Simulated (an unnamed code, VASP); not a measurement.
## One calculation of PtS2, two programs

File INCAR:

```
PREC = Accurate
ENCUT = 600
EDIFF = 1E-7
ISMEAR = 0
SIGMA = 0.02
LREAL = F
LASPH = T
NELM = 80
ALGO = Normal
ISIF = 3
LWAVE = F
LCHARG = F
GGA = PE
IVDW = 12
IBRION = 2
NSW = 100
EDIFFG = -0.01
```

File KPOINTS:

```
Automatic mesh
0
Gamma
  9 9 6
```

POSCAR

```
PtS2
1.0
    3.5487422900      0.0000000000      0.0000000000
   -1.7743711500      3.0733008400      0.0000000000
    0.0000000000      0.0000000000      5.5970664000
Pt S
1 2
Direct
    0.0000000000      0.0000000000      0.0000000000
    0.6666666900      0.3333333400      0.7796640400
    0.3333333400      0.6666666900      0.2203359500
```

Input for the unnamed code:

```yaml
crystal:
  lattice:
    - [3.54874229, 0.0, 0.0]
    - [-1.77437115, 3.07330084, 0.0]
    - [0.0, 0.0, 5.5970664]
  atoms:
    - { symbol: Pt, position: [0.0, 0.0, 0.0] }
    - { symbol: S, position: [0.66666669, 0.33333334, 0.77966404] }
    - { symbol: S, position: [0.33333334, 0.66666669, 0.22033595] }
basis:
  ecutwfc: 420
kpoints:
  mp_grid: { grid: [9, 9, 6] }
hamiltonian:
  xc: pbe
  dispersion: d3bj
scf:
  occupations: { method: gaussian, width: 0.02 }
output:
  forces: true
  stress: true
  eigenvalues: true
relax:
  adjacent_minimum: "off"
  f_tol: 0.01
  max_steps: 80
  cell: { stress_tol: 0.05 }
```

Alike in both runs: task relaxation of cell and atoms; functional PBE; dispersion D3(BJ); k mesh 9 × 9 × 6; occupations gaussian, width 0.02 eV; no spin polarisation.

|  | VASP | unnamed code |
| --- | --- | --- |
| version | VASP 6.6.1 | unnamed code |
| potentials or method | VASP PAW PBE potentials, release 64 (Pt, S), cutoff 600 eV | scalar-relativistic, plane waves, PAW |
| valence electrons in the cell | 22 | 30 |

|  | VASP | unnamed code | unnamed code less VASP |
| --- | --- | --- | --- |
| gap on the k mesh at the Fermi level, each at its own relaxed structure (eV) | 0.15 | 0.14 | -0.015 |
| relaxed volume (Å³/atom) | 17.28 | 17.31 | +0.032 |
| relaxed cell length with the largest relative difference (Å) | 3.580 | 3.583 | +0.0025 |

VASP's potentials hold 22 valence electrons a cell and the unnamed code's 30, so a difference there can come from the potentials and not from the codes. The unnamed code's warnings: structure snapped to symmetry.

Spin-orbit coupling is off throughout. Noted on VASP's run: the volume moved by over 15 %.

Time and hardware:

|  | unnamed code | VASP |
| --- | --- | --- |
| wall time | 33 s | not given |
| run on | 1 thread | 1 core |
| processor | Arm Neoverse V1 | Intel Xeon 6975P-C (Granite Rapids) |
| launch command | `dft run input.yaml --threads 1 --pin off --max-ram 2048MiB --backend cpu --events-out ev --progress --plain --runs-dir out` | `mpirun -np 1 vasp_std > vasp.out` |

Each run was timed once on a shared host, so it is rough. The unnamed code's time covers its whole relaxation, of 8 steps. The unnamed code was a development build.
